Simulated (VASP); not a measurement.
# SiO2 (I-42d) in VASP: a series of runs

SiO2 is run at these levels: LDA, PBEsol, PBE; tasks: single point.

All numbers are computed with VASP 6.6.1; they aren't measurements. Logs are shortened: lines on timing, memory, paths and dates and some standing lists are left out, and cuts for length are marked.

### 1 The cell of the first run

It takes space group I-42d (No. 122, tetragonal). The conventional cell has a = 4.924 Å, b = 4.924 Å, c = 7.287 Å, α = 90.00°, β = 90.00°, γ = 90.00°. Si (site symmetry -4) has 4 O at 1.61 Å within 2.1 Å. O (site symmetry 2) has 2 Si at 1.61 Å within 2.1 Å.

### 2 Single point, LDA

Contents of INCAR:

```
SYSTEM = SiO2
ALGO = Normal ; EDIFF = 1E-6
ENCUT = 520 ; ISIF = 2
ISMEAR = 0 ; LASPH = .TRUE.
LCHARG = .TRUE. ; LELF = .TRUE.
LREAL = .FALSE. ; LVHAR = .TRUE.
LWAVE = .FALSE. ; NBANDS = 25
NELM = 100 ; PREC = Accurate
SIGMA = 0.02
```

Contents of KPOINTS:

```
k-points
0
G
  8 8 8
  0 0 0
```

Contents of POSCAR:

```
SiO2
1.0
   -2.4621612530      2.4621612530      3.6436921332
    2.4621612530     -2.4621612530      3.6436921332
    2.4621612530      2.4621612530     -3.6436921332
Si O
2 4
Direct
    0.0000000000      0.0000000000      0.0000000000
    0.7500000000      0.2500000000      0.5000000000
    0.9743669454      0.6250000000      0.8493669454
    0.3750000000      0.2243669454      0.3493669454
    0.7756330546      0.1250000000      0.1506330546
    0.8750000000      0.0256330546      0.6506330546
```

Potentials or basis: VASP PAW LDA potentials, release 64 (Si, O).

On the command line:

```console
$ cat potpaw_LDA.64/Si/POTCAR potpaw_LDA.64/O/POTCAR > POTCAR
$ mpirun -np 1 vasp_std > vasp.out
```

OUTCAR:

```text
SYSTEM = SiO2
   EDIFF = 1E-6
   ENCUT = 520
   ISIF = 2
   ISMEAR = 0
   LASPH = .TRUE.
   LREAL = .FALSE.
   NELM = 100
   PREC = Accurate

 ion  position               nearest neighbor table
   1  0.000  0.000  0.000-   3 1.61   4 1.61   5 1.61   6 1.61   2 3.06   2 3.06   2 3.06   2 3.06

   2  0.750  0.250  0.500-   3 1.61   4 1.61   5 1.61   6 1.61   1 3.06   1 3.06   1 3.06   1 3.06

   3  0.974  0.625  0.849-   1 1.61   2 1.61
   4  0.375  0.224  0.349-   1 1.61   2 1.61
   5  0.776  0.125  0.151-   1 1.61   2 1.61
   6  0.875  0.026  0.651-   1 1.61   2 1.61

  LATTYP: Found a body centered tetragonal cell.
 ALAT       =     4.9243225060
 C/A-ratio  =     1.4798755072

  Lattice vectors:

 A1 = (  -2.4621612530,   2.4621612530,   3.6436921332)
 A2 = (   2.4621612530,  -2.4621612530,   3.6436921332)
 A3 = (   2.4621612530,   2.4621612530,  -3.6436921332)

Analysis of symmetry for initial positions (statically):
=====================================================================
 Subroutine PRICEL returns:
 Original cell was already a primitive cell.

 Routine SETGRP: Setting up the symmetry group for a
 body centered tetragonal supercell.

 Subroutine GETGRP returns: Found  8 space group operations
 (whereof  4 operations were pure point group operations)
 out of a pool of 16 trial point group operations.

The static configuration has the point symmetry S_4 .
 The point group associated with its full space group is D_2d.

Analysis of symmetry for dynamics (positions and initial velocities):
=====================================================================
 Subroutine PRICEL returns:
 Original cell was already a primitive cell.

 Routine SETGRP: Setting up the symmetry group for a
 body centered tetragonal supercell.

 Subroutine GETGRP returns: Found  8 space group operations
 (whereof  4 operations were pure point group operations)
 out of a pool of 16 trial point group operations.

The dynamic configuration has the point symmetry S_4 .
 The point group associated with its full space group is D_2d.

 Subroutine INISYM returns: Found  8 space group operations
 (whereof  4 operations are pure point group operations),
 and found     1 'primitive' translations

----------------------------------------------------------------------------------------

                                     Primitive cell

  volume of cell :      88.3557

  direct lattice vectors                    reciprocal lattice vectors
    -2.462161253  2.462161253  3.643692133     0.000000000  0.203073621  0.137223449
     2.462161253 -2.462161253  3.643692133     0.203073621  0.000000000  0.137223449
     2.462161253  2.462161253 -3.643692133     0.203073621  0.203073621  0.000000000

  length of vectors
     5.039937344  5.039937344  5.039937344     0.245090127  0.245090127  0.287189468

  position of ions in fractional coordinates (direct lattice)
     0.000000000  0.000000000  0.000000000
     0.750000000  0.250000000  0.500000000
     0.974366945  0.625000000  0.849366945
     0.375000000  0.224366945  0.349366945
     0.775633055  0.125000000  0.150633055
     0.875000000  0.025633055  0.650633055

  ion indices of the primitive-cell ions
   primitive index   ion index
                 1           1
                 2           2
                 3           3
                 4           4
                 5           5
                 6           6

----------------------------------------------------------------------------------------

 KPOINTS: k-points

Automatic generation of k-mesh.
 Grid dimensions read from file:
 generate k-points for:    8    8    8

 Generating k-lattice:

  Cartesian coordinates                     Fractional coordinates (reciprocal lattice)
     0.000000000  0.025384203  0.017152931     0.125000000  0.000000000  0.000000000
     0.025384203  0.000000000  0.017152931     0.000000000  0.125000000  0.000000000
     0.025384203  0.025384203  0.000000000     0.000000000  0.000000000  0.125000000

  Length of vectors
     0.030636266  0.030636266  0.035898684

  Shift w.r.t. Gamma in fractional coordinates (k-lattice)
     0.000000000  0.000000000  0.000000000

 Subroutine IBZKPT returns following result:
 ===========================================

 Found     59 irreducible k-points:

 Following reciprocal coordinates:
            Coordinates               Weight
  0.000000  0.000000  0.000000      1.000000
  0.125000  0.000000  0.000000      8.000000
  0.250000  0.000000  0.000000      8.000000
  0.375000  0.000000  0.000000      8.000000
  0.500000  0.000000  0.000000      4.000000
  0.125000  0.125000  0.000000      8.000000
[... 16 lines left out ...]
  0.250000  0.125000  0.125000     16.000000
  0.375000  0.125000  0.125000      8.000000
 [... further k-points ...]
   k-points           NKPTS =     59   k-points in BZ     NKDIM =     59   number of bands    NBANDS=     25
[... 31 lines left out ...]
   EFERMI =   0.00;   METHOD = LEGACY
   ISMEAR =     0;   SIGMA  =   0.02  broadening in eV -4-tet -1-fermi 0-gaus
   EFERMI_NEDOS =   21; number of points for ismear=-14 and -15
   IALGO  =     38    algorithm
   IMIX   =      4    mixing-type and parameters
     AMIX     =   0.40;   BMIX     =  1.00
     AMIX_MAG =   1.60;   BMIX_MAG =  1.00
  volume/ion in A,a.u.               =      14.73        99.38
  Fermi-wavevector in a.u.,A,eV,Ry     =   1.166935  2.205187 18.527556  1.361737
  Thomas-Fermi vector in A             =   2.303442
   LORBIT       =      0    0 simple, 1 ext, 2 COOP (PROOUT), +10 PAW based schemes
   GGA     = CA    functional components
   LHFCALC =     F    Hartree Fock is set to
   AEXX    =    0.0000 exact exchange contribution
   IVDW    =     0    specifies the selected vdW correction
   LEPSILON=     F    determine dielectric tensor
   LRPA    =     F    only Hartree local field effects (RPA)
 non-spin polarized calculation
 Gauss-broadening in eV      SIGMA  =   0.02
  energy-cutoff  :      520.00
  volume of cell :       88.36
 maximum number of plane-waves:      2399
 NGX is ok and might be reduce to    40

 number of electron      32.0000010 magnetization

 Free energy of the ion-electron system (eV)
  ---------------------------------------------------
  ext. energy  EPLUGINS =         0.00000000
  ---------------------------------------------------
  free energy    TOTEN  =       -51.87599200 eV

  energy without entropy =      -51.87599200  energy(sigma->0) =      -51.87599200

 E-fermi :  -0.4586     XC(G=0):  -8.8117

 val. band max:       -0.5921348403   @ k =   0.0000   0.0000   0.0000
 cond. band min:       5.1727774982   @ k =   0.0000   0.0000   0.0000
 fundamental gap:      5.7649123384
 Fermi energy:        -0.4586410246

 k-point     1 :       0.0000    0.0000    0.0000
  band No.  band energies     occupation
      1     -19.6080      2.00000
      2     -17.4215      2.00000
      3     -17.4215      2.00000
      4     -17.3594      2.00000
      5      -9.8553      2.00000
      6      -6.1815      2.00000
[... 17 lines left out ...]
     24      12.1934      0.00000
     25      12.8739      0.00000

 k-point     2 :       0.1250    0.0000    0.0000
  band No.  band energies     occupation
      1     -19.5588      2.00000
      2     -17.4959      2.00000
      3     -17.4249      2.00000
      4     -17.3765      2.00000
      5      -9.7283      2.00000
      6      -6.2115      2.00000
[... 17 lines left out ...]
     24      12.1391      0.00000
     25      12.8204      0.00000

 k-point     3 :       0.2500    0.0000    0.0000
  band No.  band energies     occupation
      1     -19.4224      2.00000
      2     -17.7186      2.00000
      3     -17.4321      2.00000
      4     -17.3894      2.00000
      5      -9.4000      2.00000
      6      -6.3394      2.00000
[... 552 lines left out ...]
 k-point    23 :       0.2500    0.1250    0.1250
  band No.  band energies     occupation
      1     -19.1165      2.00000
      2     -18.1436      2.00000
      3     -17.4476      2.00000
      4     -17.4095      2.00000
      5      -8.7477      2.00000
      6      -6.9239      2.00000
[... 17 lines left out ...]
     24      12.0718      0.00000
     25      12.6322      0.00000

 k-point    24 :       0.3750    0.1250    0.1250
  band No.  band energies     occupation
      1     -19.0090      2.00000
      2     -18.2761      2.00000
      3     -17.4494      2.00000
      4     -17.4152      2.00000
      5      -8.5496      2.00000
      6      -7.0722      2.00000
[... 17 lines left out ...]
     24      12.3830      0.00000
     25      12.8742      0.00000

 [... further k-points ...]

------------------------ aborting loop because EDIFF is reached ----------------------------------------

  FORCE on cell =-STRESS in cart. coord.  units (eV):
  Direction    XX          YY          ZZ          XY          YZ          ZX
  --------------------------------------------------------------------------------------
  -------------------------------------------------------------------------------------
  Total        0.3104511      0.3104511      0.3104468      0.0000000      0.0000000      0.0000000
  in kB        5.6294919      5.6294919      5.6294122      0.0000000      0.0000000      0.0000000
  external PRESSURE =       5.6294654 kB  Pullay stress =       0.0000000 kB

 VOLUME and BASIS-vectors are now :
 -----------------------------------------------------------------------------
  energy-cutoff  :      520.00
  volume of cell :       88.36
      direct lattice vectors                 reciprocal lattice vectors
    -2.462161253  2.462161253  3.643692133     0.000000000  0.203073621  0.137223449
     2.462161253 -2.462161253  3.643692133     0.203073621  0.000000000  0.137223449
     2.462161253  2.462161253 -3.643692133     0.203073621  0.203073621  0.000000000

 POSITION                                       TOTAL-FORCE (eV/Angst)
 -----------------------------------------------------------------------------------
      0.00000      0.00000      0.00000         0.000000     -0.000000      0.000000
     -0.00000      2.46216      1.82185         0.000000     -0.000000     -0.000000
      1.23108      2.95148      2.73277         0.000000      0.028025      0.000000
      0.48931      1.23108      0.91092         0.028025     -0.000000      0.000000
     -1.23108      1.97285      2.73277         0.000000     -0.028025     -0.000000
     -0.48931      3.69324      0.91092        -0.028025     -0.000000     -0.000000
 -----------------------------------------------------------------------------------
    total drift:                                0.000001      0.000001     -0.000000

  FREE ENERGIE OF THE ION-ELECTRON SYSTEM (eV)
  ---------------------------------------------------
  free  energy   TOTEN  =       -51.8759920010 eV

  energy  without entropy=      -51.8759920010  energy(sigma->0) =      -51.87599200
```

Wall time 2 min (1 thread of Intel Xeon Platinum 8259CL at 2.50GHz (Skylake/Cascade Lake), shared host); peak memory 0.24 GiB.

Results:

```
Free energy            : -51.8760 eV
Pressure               : 0.6 GPa
Largest force          : 0.028 eV/Å
Band gap on the k mesh : 5.76 eV
```

Forces on the atoms (eV/Å):
```
Si   0.000  0.000  0.000
Si   0.000  0.000  0.000
O    0.000  0.028  0.000
O    0.028  0.000  0.000
O    0.000 -0.028  0.000
O   -0.028  0.000  0.000
```

### 3 Single point, PBEsol

This run uses another cell than the first one, of 15.16 Å³/atom.

Contents of INCAR:

```
ALGO = Normal
EDIFF = 1E-7
ENCUT = 520
GGA = PS
ISIF = 2
ISMEAR = 0
LASPH = T
LCHARG = T
LELF = T
LREAL = F
LVHAR = T
LWAVE = F
NBANDS = 25
NELM = 100
PREC = Accurate
SIGMA = 0.02
```

Contents of KPOINTS:

```
k-points
0
Gamma
  8 8 8
```

Contents of POSCAR:

```
SiO2
1.0
   -2.4899264668      2.4899264668      3.6689920449
    2.4899264668     -2.4899264668      3.6689920449
    2.4899264668      2.4899264668     -3.6689920449
Si O
2 4
Direct
    0.0000000000      0.0000000000      0.0000000000
    0.7500000000      0.2500000000      0.5000000000
    0.9716685300      0.6250000000      0.8466685300
    0.3750000000      0.2216685300      0.3466685300
    0.7783314700      0.1250000000      0.1533314700
    0.8750000000      0.0283314700      0.6533314700
```

Potentials or basis: VASP PAW PBE potentials, release 64 (Si, O).

On the command line:

```console
$ cat potpaw_PBE.64/Si/POTCAR potpaw_PBE.64/O/POTCAR > POTCAR
$ mpirun -np 1 vasp_std > vasp.out
```

Wall time 2.3 min (1 thread of Intel Xeon Platinum 8259CL at 2.50GHz (Skylake/Cascade Lake), shared host); peak memory 0.28 GiB.

Results (log left out):

```
Free energy            : -49.3613 eV
Pressure               : 0.5 GPa
Largest force          : 0.021 eV/Å
Band gap on the k mesh : 5.82 eV
```

Forces in eV/Å, atoms in the order of the input:
```
Si   0.000  0.000  0.000
Si   0.000  0.000  0.000
O    0.000  0.021  0.000
O    0.021  0.000  0.000
O    0.000 -0.021  0.000
O   -0.021  0.000  0.000
```

Levels at points of the mesh, in eV from the valence-band top:
| k point | band 12 | band 13 | band 14 | band 15 | band 16 | band 17 | band 18 | band 19 | band 20 | band 21 |
| --- | --- | --- | --- | --- | --- | --- | --- | --- | --- | --- |
| (0.00, 0.00, 0.00) | -1.60 | -1.54 | -0.69 | 0.00 | 0.00 | 5.82 | 8.64 | 10.40 | 10.40 | 10.53 |
| (0.50, 0.00, 0.00) | -1.62 | -1.49 | -0.79 | -0.49 | -0.14 | 8.04 | 8.92 | 9.61 | 10.03 | 10.62 |
| (0.50, 0.50, 0.00) | -2.08 | -0.97 | -0.97 | -0.34 | -0.34 | 9.01 | 9.01 | 10.04 | 10.04 | 10.97 |
| (0.50, 0.50, 0.50) | -2.09 | -1.47 | -1.47 | -0.33 | -0.33 | 8.80 | 8.80 | 10.10 | 10.10 | 11.52 |

Caveat: the PAW data sets were made with another functional, which shifts forces and pressure a little. A k mesh can miss the band edges.

### 4 Single point, PBE

This run uses another cell than the first one, of 15.54 Å³/atom.

Contents of INCAR:

```
SYSTEM = SiO2
ALGO = Normal ; EDIFF = 1E-7
ENCUT = 520 ; GGA = PE
ISIF = 2 ; ISMEAR = 0
LASPH = .True. ; LCHARG = .True.
LELF = .True. ; LREAL = .False.
LVHAR = .True. ; LWAVE = .False.
NBANDS = 25 ; NELM = 80
PREC = Accurate ; SIGMA = 0.02
```

Contents of KPOINTS:

```
k-points
0
Gamma
  8 8 8
  0 0 0
```

Contents of POSCAR:

```
SiO2
1.0
   -2.5139114607      2.5139114607      3.6881546908
    2.5139114607     -2.5139114607      3.6881546908
    2.5139114607      2.5139114607     -3.6881546908
Si O
2 4
Direct
    0.0000000000      0.0000000000      0.0000000000
    0.7500000000      0.2500000000      0.5000000000
    0.9670196724      0.6250000000      0.8420196724
    0.3750000000      0.2170196724      0.3420196724
    0.7829803276      0.1250000000      0.1579803276
    0.8750000000      0.0329803276      0.6579803276
```

On the command line:

```console
$ cat potpaw_PBE.64/Si/POTCAR potpaw_PBE.64/O/POTCAR > POTCAR
$ mpirun -np 1 vasp_std > vasp.out
```

It took 2.1 min on 1 thread of Intel Xeon Platinum 8259CL at 2.50GHz (Skylake/Cascade Lake), shared host; peak memory 0.28 GiB.

Results (log left out):

- Free energy: -47.4924 eV
- Pressure: 0.1 GPa
- Largest force: 0.006 eV/Å
- Band gap on the k mesh: 5.73 eV

Forces in eV/Å, atoms in the order of the input:
```
Si   0.000  0.000  0.000
Si   0.000  0.000  0.000
O    0.000 -0.006  0.000
O   -0.006  0.000  0.000
O    0.000  0.006  0.000
O    0.006  0.000  0.000
```

Levels at points of the mesh, in eV from the valence-band top:
| k point | band 13 | band 14 | band 15 | band 16 | band 17 | band 18 | band 19 | band 20 |
| --- | --- | --- | --- | --- | --- | --- | --- | --- |
| (0.00, 0.00, 0.00) | -1.55 | -0.65 | 0.00 | 0.00 | 5.73 | 8.71 | 10.22 | 10.27 |
| (0.50, 0.00, 0.00) | -1.48 | -0.79 | -0.51 | -0.13 | 7.93 | 8.83 | 9.58 | 10.01 |
| (0.50, 0.50, 0.00) | -0.98 | -0.98 | -0.35 | -0.35 | 8.90 | 8.90 | 10.02 | 10.02 |
| (0.50, 0.50, 0.50) | -1.43 | -1.43 | -0.34 | -0.34 | 8.73 | 8.73 | 10.19 | 10.19 |

A k mesh can miss the band edges.

### 5 Single point, PBE

This run uses another cell than the first one, of 15.54 Å³/atom.

Contents of INCAR:

```
PREC = Accurate ; ENCUT = 520
EDIFF = 1E-6 ; ISMEAR = 0
SIGMA = 0.02 ; LREAL = F
LASPH = T ; NELM = 80
ALGO = Normal ; ISIF = 2
LWAVE = F ; LCHARG = T
GGA = PE ; LELF = T
LVHAR = T ; NBANDS = 25
```

Contents of KPOINTS:

```
Automatic mesh
0
Gamma
  8 8 8
```

Contents of POSCAR:

```
SiO2
1.0
   -2.5137467131      2.5137467131      3.6894593303
    2.5137467131     -2.5137467131      3.6894593303
    2.5137467131      2.5137467131     -3.6894593303
Si O
2 4
Direct
    0.0000000000      0.0000000000      0.0000000000
    0.7500000000      0.2500000000      0.5000000000
    0.9668890693      0.6250000000      0.8418890693
    0.3750000000      0.2168890693      0.3418890693
    0.7831109307      0.1250000000      0.1581109307
    0.8750000000      0.0331109307      0.6581109307
```

On the command line:

```console
$ cat potpaw_PBE.64/Si/POTCAR potpaw_PBE.64/O/POTCAR > POTCAR
$ mpirun -np 1 vasp_std > vasp.out
```

Run time: 2.1 min. Hardware: 1 thread of Intel Xeon Platinum 8259CL at 2.50GHz (Skylake/Cascade Lake), shared host; peak memory 0.29 GiB.

Results (log left out):

```
Free energy            : -47.4924 eV
Pressure               : 0.1 GPa
Largest force          : 0.005 eV/Å
Band gap on the k mesh : 5.73 eV
```

Forces on the atoms (eV/Å):
```
Si   0.000  0.000  0.000
Si   0.000  0.000  0.000
O    0.000 -0.005  0.000
O   -0.005  0.000  0.000
O    0.000  0.005  0.000
O    0.005  0.000  0.000
```

Levels at points of the mesh, in eV from the valence-band top:
| k point | band 12 | band 13 | band 14 | band 15 | band 16 | band 17 | band 18 | band 19 | band 20 | band 21 |
| --- | --- | --- | --- | --- | --- | --- | --- | --- | --- | --- |
| (0.00, 0.00, 0.00) | -1.60 | -1.55 | -0.65 | 0.00 | 0.00 | 5.73 | 8.71 | 10.21 | 10.26 | 10.26 |
| (0.50, 0.00, 0.00) | -1.61 | -1.48 | -0.79 | -0.52 | -0.13 | 7.93 | 8.82 | 9.57 | 10.01 | 10.56 |
| (0.50, 0.50, 0.00) | -2.05 | -0.98 | -0.98 | -0.36 | -0.36 | 8.90 | 8.90 | 10.02 | 10.02 | 10.95 |
| (0.50, 0.50, 0.50) | -2.06 | -1.43 | -1.43 | -0.34 | -0.34 | 8.72 | 8.72 | 10.19 | 10.19 | 11.30 |

A k mesh can miss the band edges.

### 6 Overview

```csv
level,potentials or basis,cell,gap on the mesh (eV),pressure (GPa),largest force (eV/Å)
LDA,"VASP PAW LDA potentials, release 64 (Si, O)","a = 5.040 Å, angles 121.5, 121.5, 87.4°, 6 atoms, atomic positions A",5.76,0.6,0.03
PBEsol,"VASP PAW PBE potentials, release 64 (Si, O)","a = 5.085 Å, angles 121.4, 121.4, 87.6°, 6 atoms, atomic positions B",5.82,0.5,0.02
PBE,"VASP PAW PBE potentials, release 64 (Si, O)","a = 5.123 Å, angles 121.2, 121.2, 87.9°, 6 atoms, atomic positions C",5.73,0.1,0.01
PBE,"VASP PAW PBE potentials, release 64 (Si, O)","a = 5.123 Å, angles 121.2, 121.2, 87.9°, 6 atoms, atomic positions D",5.73,0.1,-
```

Alike in all rows: task single point; no spin polarisation; k mesh 8 × 8 × 8; cutoff (eV) 520; smearing gaussian 0.02 eV.

Caveats: the PAW data sets were made with another functional, which shifts forces and pressure a little (at least some runs).

Total energies depend on the potentials used, so only differences within one code and one set of settings carry meaning.
